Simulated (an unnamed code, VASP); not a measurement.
# One calculation of Al2InN3, two programs

```xyz
24
Lattice="-0.0008 5.6258 0.0101 4.8602 2.8028 -5.2193 -4.8840 2.8043 -5.2408" Properties=species:S:1:pos:R:3 pbc="T T T"
In   -3.2347    3.7161   -5.1891
In    3.1725    3.7489   -5.2566
In   -1.5959    4.6509   -7.9027
In   -0.0416    1.8845   -2.7747
Al    1.5768    6.5194   -5.3659
Al   -1.6510    6.5607   -5.2760
Al   -1.6497    4.6779   -2.6482
Al    1.6037    4.6973   -2.6513
Al    1.5688    4.6370   -7.8777
Al   -0.0062    3.8000   -5.2496
Al    0.0264    3.7313   -0.0532
Al    0.0134    7.5251   -7.7954
N     1.6330    6.4058   -3.4549
N     1.5898    6.5112   -8.2662
N    -1.8189    6.4771   -3.3370
N    -1.6185    6.7325   -8.3664
N     3.2485    7.3305   -5.9348
N    -1.4990    4.7630   -5.7829
N    -3.2662    7.3507   -5.9773
N     1.4406    4.7260   -5.9941
N     0.1381    9.2681   -8.5970
N    -0.0107    3.9405   -3.3486
N    -0.0321    7.5612   -5.8315
N     0.0125    1.9948   -0.6680
```

Alike in both runs: task relaxation of cell and atoms; functional r2SCAN; k mesh 4 × 3 × 3; occupations gaussian, width 0.1 eV; no spin polarisation.

|  | VASP | unnamed code |
| --- | --- | --- |
| version | VASP 6.6.1 | unnamed code |
| potentials or method | VASP PAW PBE potentials, release 64 (In_d, Al, N) | scalar-relativistic, plane waves, PAW |
| plane-wave cutoff (eV) | 600 | 500 |
| valence electrons in the cell | 136 | 136 |

The unnamed code gave:

| Property | Result |
| --- | --- |
| gap on the k mesh at the Fermi level, each at its own relaxed structure (eV) | 2.48 |
| relaxed volume (Å³/atom) | 11.96 |

Task: Which values does VASP return?

Result: gap on the k mesh at the Fermi level, each at its own relaxed structure (eV): 2.51; relaxed volume (Å³/atom): 11.96.

VASP's potentials were made for PBE, not for r2SCAN.

Run times:

|  | VASP | unnamed code |
| --- | --- | --- |
| wall time | not given | 86 s |
| run on | 4 cores (one MPI rank each) | 4 threads |
| processor | Intel Xeon Platinum 8488C (Sapphire Rapids) | Arm Neoverse V1 |
| launch command | `mpirun -np 4 vasp_std > vasp.out` | `dft run input.yaml --threads 4 --pin off --max-ram 9216MiB --backend cpu --events-out ev --progress --plain --runs-dir out` |

Each time is that of a single run on a host shared with other jobs, which can slow it. The unnamed code's time covers its whole relaxation, of 2 steps. The unnamed code was a development build.
